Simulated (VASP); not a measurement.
Al9H, 10 atoms in the cell. The cell holds a slab with vacuum, 10 atoms: a = 2.854 Å, b = 9.808 Å, c = 21.790 Å, α = 90.00°, β = 90.00°, γ = 98.37°. 

```yaml
Program: VASP 6.6.1
Task: single point
Functional: PBE
Potentials_or_basis: VASP PAW PBE potentials, release 64 (Al, H)
Cutoff: 520 eV
k_mesh: 9 × 3 × 1
Occupations: gaussian, width 0.1 eV
Spin: no spin polarisation
Dipole_correction: yes
Further_INCAR_settings: ALGO = Normal; EDIFF = 1e-06; NBANDS = 25
```

Potentials or basis: VASP PAW PBE potentials, release 64 (Al, H).

Run with:

```console
$ cat potpaw_PBE.64/Al/POTCAR potpaw_PBE.64/H/POTCAR > POTCAR
$ mpirun -np 1 vasp_std > vasp.out
```

Hardware: 1 thread of AMD EPYC 9R45 (Zen 5) (shared host).

Q: How long does it take, and how much memory?

A: Run time: 3.5 min on 1 thread of AMD EPYC 9R45 (Zen 5), with other jobs on the host, peak memory 0.68 GiB. Counts: scf iterations 25, k points 14.
